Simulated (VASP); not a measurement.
# TeWSe in VASP: single point with PBEsol+D3(BJ)

Aim: the single point of TeWSe with PBEsol+D3(BJ).

All numbers are computed with VASP 6.6.1; they aren't measurements. Logs are shortened: lines on timing, memory, paths and dates and some standing lists are left out, and cuts for length are marked.

### Step 1. The cell of the first run

The cell holds a slab with vacuum, 3 atoms: a = 3.292 Å, b = 3.292 Å, c = 25.040 Å, α = 90.00°, β = 90.00°, γ = 120.00°.

### Step 2. Single point, PBEsol+D3(BJ)

File INCAR:

```
ALGO     = Normal         # electronic algorithm
DIPOL    = 0.5 0.5 0.622
EDIFF    = 1E-6           # SCF threshold, eV
ENCUT    = 400            # plane-wave cutoff, eV
GGA      = PS             # functional
GGA_COMPAT= False        
IDIPOL   = 3            
ISIF     = 2              # what is computed and relaxed
ISMEAR   = 0              # smearing method
IVDW     = 12             # dispersion correction
LASPH    = True           # aspherical terms in the spheres
LCHARG   = False          # write CHGCAR
LDIPOL   = True         
LREAL    = False          # projectors in reciprocal space
LWAVE    = False          # write WAVECAR
NBANDS   = 20             # bands
NELM     = 120            # most SCF steps
NELMDL   = -8           
PREC     = Accurate       # precision mode
SIGMA    = 0.04           # smearing width, eV
```

File KPOINTS:

```
k-points
0
Gamma
  12 12 1
```

File POSCAR:

```
TeWSe
1.0
    3.2924392229      0.0000000000      0.0000000000
   -1.6462196114      2.8513360074      0.0000000000
    0.0000000000      0.0000000000     25.0400000000
Se W Te
1 1 1
Direct
    0.3333333333      0.6666666667      0.5530187658
    0.0000000000      0.0000000000      0.6186717282
    0.3333333333      0.6666666667      0.6945804460
```

Potentials or basis: VASP PAW PBE potentials, release 64 (Se, W_sv, Te).

Run with:

```
$ cat potpaw_PBE.64/Se/POTCAR potpaw_PBE.64/W_sv/POTCAR potpaw_PBE.64/Te/POTCAR > POTCAR
$ mpirun -np 1 vasp_std > vasp.out
```

OUTCAR:

```text
EDIFF = 1E-6
   ENCUT = 400
   GGA = PS
   ISIF = 2
   ISMEAR = 0
   IVDW = 12
   LASPH = True
   LREAL = False
   NELM = 120
   NELMDL = -8
   PREC = Accurate
 IVDW          = 12

 ion  position               nearest neighbor table
   1  0.333  0.667  0.553-   2 2.51   2 2.51   2 2.51
   2  0.000  0.000  0.619-   1 2.51   1 2.51   1 2.51   3 2.69   3 2.69   3 2.69
   3  0.333  0.667  0.695-   2 2.69   2 2.69   2 2.69

  LATTYP: Found a hexagonal cell.
 ALAT       =     3.2924392229
 C/A-ratio  =     7.6053036381

  Lattice vectors:

 A1 = (   3.2924392229,   0.0000000000,   0.0000000000)
 A2 = (  -1.6462196114,   2.8513360074,   0.0000000000)
 A3 = (   0.0000000000,   0.0000000000,  25.0400000000)

Analysis of symmetry for initial positions (statically):
=====================================================================
 Subroutine PRICEL returns:
 Original cell was already a primitive cell.

 Routine SETGRP: Setting up the symmetry group for a
 hexagonal supercell.

 Subroutine GETGRP returns: Found  6 space group operations
 (whereof  6 operations were pure point group operations)
 out of a pool of 24 trial point group operations.

The static configuration has the point symmetry C_3v.

Analysis of symmetry for dynamics (positions and initial velocities):
=====================================================================
 Subroutine PRICEL returns:
 Original cell was already a primitive cell.

 Routine SETGRP: Setting up the symmetry group for a
 hexagonal supercell.

 Subroutine GETGRP returns: Found  6 space group operations
 (whereof  6 operations were pure point group operations)
 out of a pool of 24 trial point group operations.

The dynamic configuration has the point symmetry C_3v.

 Subroutine INISYM returns: Found  6 space group operations
 (whereof  6 operations are pure point group operations),
 and found     1 'primitive' translations

----------------------------------------------------------------------------------------

                                     Primitive cell

  volume of cell :     235.0718

  direct lattice vectors                    reciprocal lattice vectors
     3.292439223  0.000000000  0.000000000     0.303726184  0.175356394  0.000000000
    -1.646219611  2.851336007  0.000000000     0.000000000  0.350712788  0.000000000
     0.000000000  0.000000000 25.040000000     0.000000000  0.000000000  0.039936102

  length of vectors
     3.292439223  3.292439223 25.040000000     0.350712788  0.350712788  0.039936102

  position of ions in fractional coordinates (direct lattice)
     0.333333333  0.666666667  0.553018766
     0.000000000  0.000000000  0.618671728
     0.333333333  0.666666667  0.694580446

  ion indices of the primitive-cell ions
   primitive index   ion index
                 1           1
                 2           2
                 3           3

----------------------------------------------------------------------------------------

 KPOINTS: k-points

Automatic generation of k-mesh.
 Grid dimensions read from file:
 generate k-points for:   12   12    1

 Generating k-lattice:

  Cartesian coordinates                     Fractional coordinates (reciprocal lattice)
     0.025310515  0.014613033  0.000000000     0.083333333  0.000000000  0.000000000
     0.000000000  0.029226066  0.000000000     0.000000000  0.083333333  0.000000000
     0.000000000  0.000000000  0.039936102     0.000000000  0.000000000  1.000000000

  Length of vectors
     0.029226066  0.029226066  0.039936102

  Shift w.r.t. Gamma in fractional coordinates (k-lattice)
     0.000000000  0.000000000  0.000000000

 Subroutine IBZKPT returns following result:
 ===========================================

 Found     19 irreducible k-points:

 Following reciprocal coordinates:
            Coordinates               Weight
  0.000000  0.000000  0.000000      1.000000
  0.083333 -0.000000  0.000000      6.000000
  0.166667 -0.000000  0.000000      6.000000
  0.250000 -0.000000  0.000000      6.000000
  0.333333  0.000000  0.000000      6.000000
  0.416667  0.000000  0.000000      6.000000
[... 11 lines left out ...]
  0.333333  0.250000  0.000000     12.000000
  0.333333  0.333333  0.000000      2.000000
   k-points           NKPTS =     19   k-points in BZ     NKDIM =     19   number of bands    NBANDS=     20
   number of dos      NEDOS =    301   number of ions     NIONS =      3
   total plane-waves  NPLWV =  96768
   dimension x,y,z NGX =    24 NGY =   24 NGZ =  168
   dimension x,y,z NGXF=    48 NGYF=   48 NGZF=  336
   ions per type =               1   1   1
   NGX,Y,Z   is equivalent  to a cutoff of  12.12, 12.12, 11.15 a.u.
   NGXF,Y,Z  is equivalent  to a cutoff of  24.24, 24.24, 22.31 a.u.
 SYSTEM =  unknown system
   PREC   = accura    normal or accurate (medium, high low for compatibility)
   ISTART =      0    job   : 0-new  1-cont  2-samecut
   ICHARG =      2    charge: 1-file 2-atom 10-const
   ISPIN  =      1    spin polarized calculation?
   LNONCOLLINEAR =      F non collinear calculations
   LSORBIT =      F    spin-orbit coupling
   LASPH  =      T    aspherical Exc in radial PAW
   ENCUT  =  400.0 eV  29.40 Ry    5.42 a.u.   5.37  5.37 40.83*2*pi/ulx,y,z
   NELM   =    120;   NELMIN=  2; NELMDL= -8     # of ELM steps
   EDIFF  = 0.1E-05   stopping-criterion for ELM
   LREAL  =      F    real-space projection
   EDIFFG = 0.1E-04   stopping-criterion for IOM
   NSW    =      0    number of steps for IOM
   IBRION =     -1    ionic relax: 0-MD 1-quasi-New 2-CG
   NFREE  =      0    steps in history (QN), initial steepest desc. (CG)
   ISIF   =      2    stress and relaxation
   ISYM   =      2    0-nonsym 1-usesym 2-fastsym
   POTIM  = 0.5000    time-step for ionic-motion
   TEBEG  =    0.0;   TEEND  =   0.0 temperature during run
   PSTRESS=    0.0 pullay stress
   NELECT =      26.0000    total number of electrons
   NUPDOWN=      -1.0000    fix difference up-down
   EMIN   =  10.00;   EMAX   =-10.00  energy-range for DOS
   EFERMI =   0.00;   METHOD = LEGACY
   ISMEAR =     0;   SIGMA  =   0.04  broadening in eV -4-tet -1-fermi 0-gaus
   EFERMI_NEDOS =   21; number of points for ismear=-14 and -15
   IALGO  =     38    algorithm
   IMIX   =      4    mixing-type and parameters
     AMIX     =   0.40;   BMIX     =  1.00
     AMIX_MAG =   1.60;   BMIX_MAG =  1.00
  volume/ion in A,a.u.               =      78.36       528.78
  Fermi-wavevector in a.u.,A,eV,Ry     =   0.785837  1.485017  8.402138  0.617540
  Thomas-Fermi vector in A             =   1.890254
   LORBIT       =      0    0 simple, 1 ext, 2 COOP (PROOUT), +10 PAW based schemes
   GGA     = PS    functional components
   LHFCALC =     F    Hartree Fock is set to
   AEXX    =    0.0000 exact exchange contribution
   IVDW    =    12    specifies the selected vdW correction
   LEPSILON=     F    determine dielectric tensor
   LRPA    =     F    only Hartree local field effects (RPA)
 non-spin polarized calculation
 Gauss-broadening in eV      SIGMA  =   0.04
  energy-cutoff  :      400.00
  volume of cell :      235.07
 maximum number of plane-waves:      4317
 NGX is ok and might be reduce to    24
   NGX = 11   NGY = 11   NGZ = 81

 dipolmoment           0.000000      0.000000      0.000001 electrons x Angstroem

 number of electron      25.9999995 magnetization

 dipolmoment           0.000000      0.000000     -0.036187 electrons x Angstroem

 Free energy of the ion-electron system (eV)
  ---------------------------------------------------
  ext. energy  EPLUGINS =         0.00000000
  ---------------------------------------------------
  free energy    TOTEN  =       -21.98429989 eV

  energy without entropy =      -21.98429989  energy(sigma->0) =      -21.98429989

 E-fermi :  -1.1916     XC(G=0):  -3.4323

 val. band max:       -1.5542221712   @ k =   0.3333   0.3333   0.0000
 cond. band min:      -0.0989076226   @ k =   0.1667   0.1667   0.0000
 fundamental gap:      1.4553145486
 Fermi energy:        -1.1915688698

 k-point     1 :       0.0000    0.0000    0.0000
  band No.  band energies     occupation
      1     -75.2382      2.00000
      2     -39.5610      2.00000
      3     -39.3567      2.00000
      4     -39.3567      2.00000
      5     -15.9617      2.00000
      6     -14.5560      2.00000
[... 12 lines left out ...]
     19       3.2951      0.00000
     20       3.4038      0.00000

 k-point     2 :       0.0833   -0.0000    0.0000
  band No.  band energies     occupation
      1     -75.2375      2.00000
      2     -39.5580      2.00000
      3     -39.3725      2.00000
      4     -39.3604      2.00000
      5     -15.8555      2.00000
      6     -14.4715      2.00000
[... 12 lines left out ...]
     19       3.5027      0.00000
     20       3.5373      0.00000

 k-point     3 :       0.1667   -0.0000    0.0000
  band No.  band energies     occupation
      1     -75.2356      2.00000
      2     -39.5496      2.00000
      3     -39.4153      2.00000
      4     -39.3705      2.00000
      5     -15.5551      2.00000
      6     -14.2179      2.00000
[... 12 lines left out ...]
     19       3.9026      0.00000
     20       3.9237      0.00000

 k-point     4 :       0.2500   -0.0000    0.0000
  band No.  band energies     occupation
      1     -75.2330      2.00000
      2     -39.5382      2.00000
      3     -39.4733      2.00000
      4     -39.3842      2.00000
      5     -15.1186      2.00000
      6     -13.7962      2.00000
[... 12 lines left out ...]
     19       4.4368      0.00000
     20       4.5457      0.00000

 k-point     5 :       0.3333    0.0000    0.0000
  band No.  band energies     occupation
      1     -75.2305      2.00000
      2     -39.5312      2.00000
      3     -39.5261      2.00000
      4     -39.3979      2.00000
      5     -14.6502      2.00000
      6     -13.2252      2.00000
[... 12 lines left out ...]
     19       4.6071      0.00000
     20       5.0751      0.00000

 k-point     6 :       0.4167    0.0000    0.0000
  band No.  band energies     occupation
      1     -75.2286      2.00000
      2     -39.5723      2.00000
      3     -39.5182      2.00000
      4     -39.4080      2.00000
      5     -14.2841      2.00000
      6     -12.6191      2.00000
[... 12 lines left out ...]
     19       4.6634      0.00000
     20       5.1743      0.00000

 k-point     7 :       0.5000   -0.0000    0.0000
  band No.  band energies     occupation
      1     -75.2279      2.00000
      2     -39.5875      2.00000
      3     -39.5151      2.00000
      4     -39.4116      2.00000
      5     -14.1439      2.00000
      6     -12.3180      2.00000
[... 12 lines left out ...]
     19       4.9620      0.00000
     20       5.3648      0.00000
[... 162 lines left out ...]
 k-point    15 :       0.3333    0.1667    0.0000
  band No.  band energies     occupation
      1     -75.2279      2.00000
      2     -39.5586      2.00000
      3     -39.5151      2.00000
      4     -39.4413      2.00000
      5     -14.1587      2.00000
      6     -12.3995      2.00000
[... 12 lines left out ...]
     19       5.4051      0.00000
     20       6.1642      0.00000

 k-point    16 :       0.4167    0.1667    0.0000
  band No.  band energies     occupation
      1     -75.2273      2.00000
      2     -39.5686      2.00000
      3     -39.5125      2.00000
      4     -39.4476      2.00000
      5     -14.0367      2.00000
      6     -12.1224      2.00000
[... 12 lines left out ...]
     19       5.7291      0.00000
     20       6.3261      0.00000

 k-point    17 :       0.2500    0.2500    0.0000
  band No.  band energies     occupation
      1     -75.2279      2.00000
      2     -39.5449      2.00000
      3     -39.5151      2.00000
      4     -39.4552      2.00000
      5     -14.1636      2.00000
      6     -12.4245      2.00000
[... 12 lines left out ...]
     19       5.5162      0.00000
     20       5.7701      0.00000

 k-point    18 :       0.3333    0.2500    0.0000
  band No.  band energies     occupation
      1     -75.2269      2.00000
      2     -39.5476      2.00000
      3     -39.5109      2.00000
      4     -39.4785      2.00000
      5     -13.9742      2.00000
      6     -12.0078      2.00000
[... 12 lines left out ...]
     19       5.1363      0.00000
     20       6.2869      0.00000

 k-point    19 :       0.3333    0.3333    0.0000
  band No.  band energies     occupation
      1     -75.2266      2.00000
      2     -39.5291      2.00000
      3     -39.5094      2.00000
      4     -39.5067      2.00000
      5     -13.9056      2.00000
      6     -11.8490      2.00000
[... 12 lines left out ...]
     19       4.5990      0.00000
     20       6.6491      0.00000

------------------------ aborting loop because EDIFF is reached ----------------------------------------

 vacuum level on the upper side and lower side of the slab       (xc-potential included)        -0.347         0.334

 Edisp (eV)   -1.01088

 E8    (eV) :    -0.7177

  FORCE on cell =-STRESS in cart. coord.  units (eV):
  Direction    XX          YY          ZZ          XY          YZ          ZX
  --------------------------------------------------------------------------------------
  -------------------------------------------------------------------------------------
  Total       1.52523     1.52523     0.34400     0.00000     0.00000    -0.00000
  in kB      10.39552    10.39552     2.34461     0.00000     0.00000    -0.00000
  external pressure =        7.71 kB  Pullay stress =        0.00 kB

 VOLUME and BASIS-vectors are now :
 -----------------------------------------------------------------------------
  energy-cutoff  :      400.00
  volume of cell :      235.07
      direct lattice vectors                 reciprocal lattice vectors
     3.292439223  0.000000000  0.000000000     0.303726184  0.175356394  0.000000000
    -1.646219611  2.851336007  0.000000000     0.000000000  0.350712788  0.000000000
     0.000000000  0.000000000 25.040000000     0.000000000  0.000000000  0.039936102

 POSITION                                       TOTAL-FORCE (eV/Angst)
 -----------------------------------------------------------------------------------
     -0.00000      1.90089     13.84759        -0.000000     -0.000000     -0.142059
      0.00000      0.00000     15.49154         0.000000     -0.000000      0.069439
     -0.00000      1.90089     17.39229        -0.000000      0.000000      0.072620
 -----------------------------------------------------------------------------------
    total drift:                                0.000000     -0.000000     -0.000067

  FREE ENERGIE OF THE ION-ELECTRON SYSTEM (eV)
  ---------------------------------------------------
  free  energy   TOTEN  =       -22.9951831226 eV

  energy  without entropy=      -22.9951831226  energy(sigma->0) =      -22.99518312

 vacuum level on the upper side and lower side of the slab         3.037         3.735
```

It took 3.6 min on 1 thread of Intel Xeon 8259CL, shared host; peak memory 0.34 GiB.

What came out:

* Free energy: -22.9952 eV
* Largest force: 0.142 eV/Å
* Band gap on the k mesh: 1.46 eV (least direct gap 1.83 eV)
* Dispersion energy per atom: -0.337 eV

Forces on the atoms (eV/Å):
```
Se   0.000  0.000 -0.142
W    0.000  0.000  0.069
Te   0.000  0.000  0.073
```

Caveat: the PAW data sets were made with another functional, which shifts forces and pressure a little; spin-orbit coupling is left out, which moves the levels of the heavy elements.
